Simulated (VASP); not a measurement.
# LiCr4InO8 (F-43m) in VASP: single point with PBE+U

Aim: the single point of LiCr4InO8 with PBE+U.

All numbers are computed with VASP 6.6.1; they aren't measurements. Logs are shortened: lines on timing, memory, paths and dates and some standing lists are left out, and cuts for length are marked.

## (1) The cell of the first run

The structure is cubic, space group F-43m (No. 216). The conventional cell has a = 8.554 Å, b = 8.554 Å, c = 8.554 Å, α = 90.00°, β = 90.00°, γ = 90.00°. Within 2.7 Å of Li (site symmetry -43m) lie 4 O at 2.06 Å. In (site symmetry -43m) has 4 O at 2.07 Å within 2.7 Å. Cr (site symmetry 3m) has 6 O at 2.00 to 2.05 Å within 2.6 Å. O (site symmetry 3m) has 3 Cr at 2.00 Å and 1 Li at 2.06 Å and 3 O at 2.69 Å within 2.7 Å. O (site symmetry 3m) has 3 Cr at 2.05 Å and 1 In at 2.07 Å and 3 O at 2.67 Å within 2.7 Å.

## (2) Single point, PBE+U, collinear spin, antiferromagnetic start

Input file INCAR:

```
SYSTEM = LiCr4InO8
PREC = Accurate
ENCUT = 750
EDIFF = 1E-6
ISMEAR = 0
SIGMA = 0.05
LREAL = .FALSE.
LASPH = .TRUE.
NELM = 200
ALGO = Normal
ISIF = 2
LWAVE = .FALSE.
LCHARG = .TRUE.
ISPIN = 2
MAGMOM = 0 0 3 3 -3 -3 0 0 0 0 0 0 0 0
LORBIT = 11
LMAXMIX = 4
LDAU = .TRUE.
LDAUTYPE = 2
LDAUL = -1 -1 2 -1
LDAUU = 0 0 3.7 0
LDAUJ = 0 0 0 0
LDAUPRINT = 1
GGA = PE
LELF = .TRUE.
LVHAR = .TRUE.
NBANDS = 73
GGA_COMPAT = .FALSE.
```

Input file KPOINTS:

```
regular mesh
0
G
  3 3 3
  0 0 0
```

Input file POSCAR:

```
LiCr4InO8
1.0
    0.0000000000      4.2771110878      4.2771110878
    4.2771110878      0.0000000000      4.2771110878
    4.2771110878      4.2771110878      0.0000000000
Li In Cr O
1 1 4 8
Direct
    0.0000000000      0.0000000000      0.0000000000
    0.7500000000      0.7500000000      0.7500000000
    0.3717522761      0.3717522761      0.3717522761
    0.8847431717      0.3717522761      0.3717522761
    0.3717522761      0.3717522761      0.8847431717
    0.3717522761      0.8847431717      0.3717522761
    0.1389975265      0.1389975265      0.1389975265
    0.5830074206      0.1389975265      0.1389975265
    0.1389975265      0.1389975265      0.5830074206
    0.1389975265      0.5830074206      0.1389975265
    0.6104841045      0.6104841045      0.6104841045
    0.1685476865      0.6104841045      0.6104841045
    0.6104841045      0.6104841045      0.1685476865
    0.6104841045      0.1685476865      0.6104841045
```

Potentials or basis: VASP PAW PBE potentials, release 64 (Li_sv, In_d, Cr_pv, O).

The run is started by

```sh
$ cat potpaw_PBE.64/Li_sv/POTCAR potpaw_PBE.64/In_d/POTCAR potpaw_PBE.64/Cr_pv/POTCAR potpaw_PBE.64/O/POTCAR > POTCAR
$ mpirun -np 1 vasp_std > vasp.out
```

OUTCAR:

```text
SYSTEM = LiCr4InO8
   PREC = Accurate
   ENCUT = 750
   EDIFF = 1E-6
   ISMEAR = 0
   LREAL = .FALSE.
   LASPH = .TRUE.
   NELM = 200
   ISIF = 2
   ISPIN = 2
   LORBIT = 11
   GGA = PE

 ion  position               nearest neighbor table
   1  0.000  0.000  0.000-   9 2.06   8 2.06  10 2.06   7 2.06
   2  0.750  0.750  0.750-  11 2.07  12 2.07  13 2.07  14 2.07   4 3.56   6 3.56   5 3.56   6 3.56
                             4 3.56   5 3.56   3 3.56   3 3.56   3 3.56   4 3.56   6 3.56   5 3.56
   3  0.372  0.372  0.372-   8 2.00   9 2.00  10 2.00  12 2.05  13 2.05  14 2.05   4 2.95   5 2.95
                             6 2.95   4 3.10   6 3.10   5 3.10   2 3.56   2 3.56   2 3.56
   4  0.885  0.372  0.372-   7 2.00   9 2.00  10 2.00  13 2.05  14 2.05  11 2.05   3 2.95   5 2.95
                             6 2.95   6 3.10   5 3.10   3 3.10   2 3.56   2 3.56   2 3.56
   5  0.372  0.372  0.885-   7 2.00   8 2.00  10 2.00  12 2.05  14 2.05  11 2.05   3 2.95   4 2.95
                             6 2.95   6 3.10   4 3.10   3 3.10   2 3.56   2 3.56   2 3.56
   6  0.372  0.885  0.372-   7 2.00   8 2.00   9 2.00  12 2.05  13 2.05  11 2.05   3 2.95   4 2.95
                             5 2.95   4 3.10   5 3.10   3 3.10   2 3.56   2 3.56   2 3.56
   7  0.139  0.139  0.139-   4 2.00   5 2.00   6 2.00   1 2.06
   8  0.583  0.139  0.139-   3 2.00   5 2.00   6 2.00   1 2.06
   9  0.139  0.139  0.583-   3 2.00   4 2.00   6 2.00   1 2.06
  10  0.139  0.583  0.139-   3 2.00   4 2.00   5 2.00   1 2.06
  11  0.610  0.610  0.610-   4 2.05   5 2.05   6 2.05   2 2.07
  12  0.169  0.610  0.610-   5 2.05   6 2.05   3 2.05   2 2.07
  13  0.610  0.610  0.169-   4 2.05   6 2.05   3 2.05   2 2.07
  14  0.610  0.169  0.610-   4 2.05   5 2.05   3 2.05   2 2.07

  LATTYP: Found a face centered cubic cell.
 ALAT       =     8.5542221756

  Lattice vectors:

 A1 = (   0.0000000000,   4.2771110878,   4.2771110878)
 A2 = (   4.2771110878,   0.0000000000,   4.2771110878)
 A3 = (   4.2771110878,   4.2771110878,   0.0000000000)

Analysis of symmetry for initial positions (statically):
=====================================================================
 Subroutine PRICEL returns:
 Original cell was already a primitive cell.

 Routine SETGRP: Setting up the symmetry group for a
 face centered cubic supercell.

 Subroutine GETGRP returns: Found 24 space group operations
 (whereof 24 operations were pure point group operations)
 out of a pool of 48 trial point group operations.

The static configuration has the point symmetry T_d .

Analysis of symmetry for dynamics (positions and initial velocities):
=====================================================================
 Subroutine PRICEL returns:
 Original cell was already a primitive cell.

 Routine SETGRP: Setting up the symmetry group for a
 face centered cubic supercell.

 Subroutine GETGRP returns: Found 24 space group operations
 (whereof 24 operations were pure point group operations)
 out of a pool of 48 trial point group operations.

The dynamic configuration has the point symmetry T_d .

Analysis of structural, dynamic, and magnetic symmetry:
=====================================================================
 Subroutine PRICEL returns:
 Original cell was already a primitive cell.

 Routine SETGRP: Setting up the symmetry group for a
 face centered cubic supercell.

 Subroutine GETGRP returns: Found  8 space group operations
 (whereof  8 operations were pure point group operations)
 out of a pool of 48 trial point group operations.

The overall configuration has the point symmetry D_2d.

 Subroutine INISYM returns: Found  8 space group operations
 (whereof  8 operations are pure point group operations),
 and found     1 'primitive' translations

----------------------------------------------------------------------------------------

                                     Primitive cell

  volume of cell :     156.4882

[... 260 lines left out ...]
  o =  0.0449  v = -0.5097  0.6904  0.0305  0.5097 -0.0528  0.0000  0.0000  0.0000  0.0000  0.0000      0.0000  0.0000  0.0000  0.0000  0.0000  0.0000  0.0000  0.0000  0.0000  0.0000
  o =  0.0481  v =  0.4895  0.7214  0.0084 -0.4895 -0.0145  0.0000  0.0000  0.0000  0.0000  0.0000      0.0000  0.0000  0.0000  0.0000  0.0000  0.0000  0.0000  0.0000  0.0000  0.0000
  o =  0.2091  v =  0.0229 -0.0542  0.4990 -0.0229 -0.8643  0.0000  0.0000  0.0000  0.0000  0.0000      0.0000  0.0000  0.0000  0.0000  0.0000  0.0000  0.0000  0.0000  0.0000  0.0000
  o =  0.2155  v = -0.0371 -0.0000 -0.8648 -0.0371 -0.4993  0.0000  0.0000  0.0000  0.0000  0.0000      0.0000  0.0000  0.0000  0.0000  0.0000  0.0000  0.0000  0.0000  0.0000  0.0000
  o =  0.2909  v =  0.0000  0.0000  0.0000  0.0000  0.0000  0.0356  0.0000  0.8649  0.0356  0.4994      0.0000  0.0000  0.0000  0.0000  0.0000  0.0000  0.0000  0.0000  0.0000  0.0000
  o =  0.3043  v =  0.0000  0.0000  0.0000  0.0000  0.0000 -0.0194  0.0320 -0.4996  0.0194  0.8653      0.0000  0.0000  0.0000  0.0000  0.0000  0.0000  0.0000  0.0000  0.0000  0.0000
  o =  0.9491  v =  0.0000  0.0000  0.0000  0.0000  0.0000  0.7062 -0.0000 -0.0436  0.7062 -0.0252      0.0000  0.0000  0.0000  0.0000  0.0000  0.0000  0.0000  0.0000  0.0000  0.0000
  o =  0.9494  v =  0.0000  0.0000  0.0000  0.0000  0.0000  0.5210 -0.6748 -0.0209 -0.5210  0.0363      0.0000  0.0000  0.0000  0.0000  0.0000  0.0000  0.0000  0.0000  0.0000  0.0000
  o =  0.9509  v =  0.0000  0.0000  0.0000  0.0000  0.0000  0.4777  0.7373  0.0025 -0.4777 -0.0043      0.0000  0.0000  0.0000  0.0000  0.0000  0.0000  0.0000  0.0000  0.0000  0.0000

 number of electron     111.9999989 magnetization      -0.0000000

 Free energy of the ion-electron system (eV)
  ---------------------------------------------------
  ext. energy  EPLUGINS =         0.00000000
  ---------------------------------------------------
  free energy    TOTEN  =      -101.25604850 eV

  energy without entropy =     -101.25604850  energy(sigma->0) =     -101.25604850

 E-fermi :   4.7477     XC(G=0): -10.9876

 val. band max:        4.4130774817   @ k =   0.0000   0.3333   0.3333
 cond. band min:       7.1155743116   @ k =   0.0000   0.0000   0.0000
 fundamental gap:      2.7024968299
 Fermi energy:         4.7476959118

 spin component 1

 k-point     1 :       0.0000    0.0000    0.0000
  band No.  band energies     occupation
      1     -38.9439      1.00000
      2     -38.8781      1.00000
      3     -38.8381      1.00000
      4     -38.8352      1.00000
      5     -38.8174      1.00000
      6     -38.7898      1.00000
[... 415 lines left out ...]
     67       9.7885      0.00000
     68       9.9662      0.00000
 Fermi energy:         4.7476959118

 spin component 2

 k-point     1 :       0.0000    0.0000    0.0000
  band No.  band energies     occupation
      1     -38.9439      1.00000
      2     -38.8781      1.00000
      3     -38.8381      1.00000
      4     -38.8352      1.00000
      5     -38.8174      1.00000
      6     -38.7898      1.00000
[... 415 lines left out ...]
     67       9.8701      0.00000
     68      10.0842      0.00000
 [bands above 68 left out]

------------------------ aborting loop because EDIFF is reached ----------------------------------------

  FORCE on cell =-STRESS in cart. coord.  units (eV):
  Direction    XX          YY          ZZ          XY          YZ          ZX
  --------------------------------------------------------------------------------------
  -------------------------------------------------------------------------------------
  Total        1.5770916      1.6631422      1.6631422     -0.0000000     -0.0000000      0.0000000
  in kB       16.1467792     17.0277936     17.0277936     -0.0000000     -0.0000000      0.0000000
  external PRESSURE =      16.7341221 kB  Pullay stress =       0.0000000 kB

 VOLUME and BASIS-vectors are now :
 -----------------------------------------------------------------------------
  energy-cutoff  :      750.00
  volume of cell :      156.49
      direct lattice vectors                 reciprocal lattice vectors
     0.000000000  4.277111088  4.277111088    -0.116901336  0.116901336  0.116901336
     4.277111088  0.000000000  4.277111088     0.116901336 -0.116901336  0.116901336
     4.277111088  4.277111088  0.000000000     0.116901336  0.116901336 -0.116901336

 POSITION                                       TOTAL-FORCE (eV/Angst)
 -----------------------------------------------------------------------------------
      0.00000      0.00000      0.00000         0.000000      0.000000      0.000000
      6.41567      6.41567      6.41567         0.000000      0.000000      0.000000
      3.18005      3.18005      3.18005        -0.048880     -0.004370     -0.004370
      3.18005      5.37417      5.37417        -0.048880      0.004370      0.004370
      5.37417      5.37417      3.18005         0.048880      0.004370     -0.004370
      5.37417      3.18005      5.37417         0.048880     -0.004370      0.004370
      1.18902      1.18902      1.18902        -0.284238     -0.207157     -0.207157
      1.18902      3.08810      3.08810        -0.284238      0.207157      0.207157
      3.08810      3.08810      1.18902         0.284238      0.207157     -0.207157
      3.08810      1.18902      3.08810         0.284238     -0.207157      0.207157
      5.22222      5.22222      5.22222         0.090261      0.062031      0.062031
      5.22222      3.33201      3.33201         0.090261     -0.062031     -0.062031
      3.33201      3.33201      5.22222        -0.090261     -0.062031      0.062031
      3.33201      5.22222      3.33201        -0.090261      0.062031     -0.062031
 -----------------------------------------------------------------------------------
    total drift:                               -0.000001     -0.000001     -0.000001

  FREE ENERGIE OF THE ION-ELECTRON SYSTEM (eV)
  ---------------------------------------------------
  free  energy   TOTEN  =      -101.2560484984 eV

  energy  without entropy=     -101.2560484984  energy(sigma->0) =     -101.25604850

 total charge

# of ion       s       p       d       tot
------------------------------------------
    1        2.017   0.047   0.000   2.063
    2        0.683   0.695  10.042  11.421
    3        0.295   6.329   3.976  10.599
    4        0.295   6.329   3.976  10.599
    5        0.295   6.329   3.976  10.599
    6        0.295   6.329   3.976  10.599
    7        1.553   3.485   0.000   5.037
    8        1.553   3.485   0.000   5.037
    9        1.553   3.485   0.000   5.037
   10        1.553   3.485   0.000   5.037
   11        1.550   3.502   0.000   5.051
   12        1.550   3.502   0.000   5.051
   13        1.550   3.502   0.000   5.051
   14        1.550   3.502   0.000   5.051
--------------------------------------------------
tot         16.287  54.001  25.947  96.235

 magnetization (x)

# of ion       s       p       d       tot
------------------------------------------
    1        0.000   0.000   0.000   0.000
    2        0.000   0.000   0.000   0.000
    3        0.021   0.026   2.878   2.925
    4        0.021   0.026   2.878   2.925
    5       -0.021  -0.026  -2.878  -2.925
    6       -0.021  -0.026  -2.878  -2.925
    7        0.001   0.010   0.000   0.010
    8        0.001   0.010   0.000   0.010
    9       -0.001  -0.010   0.000  -0.010
   10       -0.001  -0.010   0.000  -0.010
   11        0.001   0.008   0.000   0.009
   12        0.001   0.008   0.000   0.009
   13       -0.001  -0.008   0.000  -0.009
   14       -0.001  -0.008   0.000  -0.009
--------------------------------------------------
tot          0.000   0.000  -0.000  -0.000
```

Wall time 16 min (1 thread of Intel Xeon 8259CL, shared host); peak memory 0.63 GiB.

Results:

| Property | Result |
| --- | --- |
| Free energy | -101.2560 eV |
| Pressure | 1.7 GPa |
| Largest force | 0.408 eV/Å |
| Band gap on the k mesh | 2.70 eV (least direct gap 2.92 eV) |
| Net moment | 0.00 μB per cell |
| Site moments | Li +0.00; In +0.00; Cr +2.92, -2.92 (each value once); O +0.01, -0.01 (each value once) μB |
| Valence electrons inside the program's atomic spheres | Li 2.06; In 11.42; Cr 10.60; O 5.04, 5.05 (each value once) |

Forces in eV/Å, atoms in the order of the input:
```
Li   0.000  0.000  0.000
In   0.000  0.000  0.000
Cr  -0.049 -0.004 -0.004
Cr  -0.049  0.004  0.004
Cr   0.049  0.004 -0.004
Cr   0.049 -0.004  0.004
O   -0.284 -0.207 -0.207
O   -0.284  0.207  0.207
O    0.284  0.207 -0.207
O    0.284 -0.207  0.207
O    0.090  0.062  0.062
O    0.090 -0.062 -0.062
O   -0.090 -0.062  0.062
O   -0.090  0.062 -0.062
```

Eigenvalues of the final occupation matrices:
```tsv
site	spin	trace	eigenvalues
site 3 d	1	3.44	0.29 0.30 0.95 0.95 0.95
site 3 d	2	0.56	0.04 0.04 0.05 0.21 0.22
site 4 d	1	3.44	0.29 0.30 0.95 0.95 0.95
site 4 d	2	0.56	0.04 0.04 0.05 0.21 0.22
site 5 d	1	0.56	0.04 0.04 0.05 0.21 0.22
site 5 d	2	3.44	0.29 0.30 0.95 0.95 0.95
site 6 d	1	0.56	0.04 0.04 0.05 0.21 0.22
site 6 d	2	3.44	0.29 0.30 0.95 0.95 0.95
```

Caveat: the k points lie up to 0.42 Å⁻¹ apart; spin-orbit coupling is left out, which moves the levels of the heavy elements; an odd mesh through Γ misses points on the zone boundary, where band edges can lie.
